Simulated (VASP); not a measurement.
K16H (a cell with a defect), 17 atoms in the cell. The cell holds a defect, 17 atoms: a = 10.460 Å, b = 10.460 Å, c = 10.460 Å, α = 90.00°, β = 90.00°, γ = 90.00°. 

```yaml
Program: VASP 6.6.1
Task: single point
Functional: PBEsol
Potentials_or_basis: VASP PAW PBE potentials, release 64 (K_sv, H)
Cutoff: 400 eV
k_mesh: 2 × 2 × 2
Occupations: fermi-dirac, width 0.1 eV
Spin: no spin polarisation
Dipole_correction: no
Further_INCAR_settings: ALGO = Normal; EDIFF = 1e-06; NBANDS = 86
```

Potentials or basis: VASP PAW PBE potentials, release 64 (K_sv, H).

Launch:

```bash
$ cat potpaw_PBE.64/K_sv/POTCAR potpaw_PBE.64/H/POTCAR > POTCAR
$ mpirun -np 1 vasp_std > vasp.out
```

Hardware: 1 thread of Intel(R) Xeon(R) 6975P-C (Granite Rapids) (shared host).

Task: Estimate the wall time of this run.

Result: Wall time 8.9 min on 1 thread of Intel(R) Xeon(R) 6975P-C (Granite Rapids) (shared host), peak memory 0.89 GiB. Counts: scf iterations 14, k points 8.
